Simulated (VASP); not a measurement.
Te2Mo: single point with PBEsol

The system is Te2Mo.

```
Te Mo
1.0
     3.51820    0.00000    0.00000
    -1.75910    3.04685    0.00000
     0.00000    0.00000   13.97360
Te Mo
4 2
Cartesian
  0.0000 2.0312 8.6776
  1.7591 1.0156 1.6908
  0.0000 2.0312 12.2828
  1.7591 1.0156 5.2960
  0.0000 2.0312 3.4934
  1.7591 1.0156 10.4802
```

```
Program                : VASP 6.6.1
Task                   : single point
Functional             : PBEsol
Potentials or basis    : VASP PAW PBE potentials, release 64 (Te, Mo_sv)
Cutoff                 : 500 eV
k mesh                 : 8 × 8 × 2, shifted
Occupations            : methfessel-paxton, width 0.1 eV
Spin                   : no spin polarisation
Dipole correction      : no
Further INCAR settings : ALGO = Normal; EDIFF = 1e-06; NBANDS = 35; ISYM = 0
```

```json
{
 "Pressure": "-1.0 GPa",
 "Largest force": "0.060 eV/Å",
 "Band gap on the k mesh": "0.85 eV (least direct gap 1.14 eV)"
}
```

Forces in eV/Å, atoms in the order of the input:
```
Te   0.000  0.000  0.060
Te   0.000  0.000  0.060
Te   0.000  0.000 -0.060
Te   0.000  0.000 -0.060
Mo   0.000  0.000  0.000
Mo   0.000  0.000  0.000
```

Stress tensor (GPa, compression positive):
```
-1.27  0.00  0.00
 0.00 -1.27  0.00
 0.00  0.00 -0.57
```

Levels at points of the mesh, in eV from the valence-band top:
```tsv
k point	band 23	band 24	band 25	band 26	band 27	band 28	band 29	band 30
(0.06, 0.06, 0.25)	-0.99	-0.98	-0.11	-0.04	2.44	2.45	2.57	2.61
```

It took 31 min on 1 thread of Oxide Virtual Turin-like Processor, on a shared host, peak memory 0.79 GiB.

Caveat: the PAW data sets were made with another functional, which shifts forces and pressure a little; spin-orbit coupling is left out, which moves the levels of the heavy elements; a shifted mesh leaves out Γ, where band edges can lie; this functional lacks dispersion, which binds layers or chains, so the pressure and a relaxed spacing across them are unreliable. A k mesh can miss the band edges.
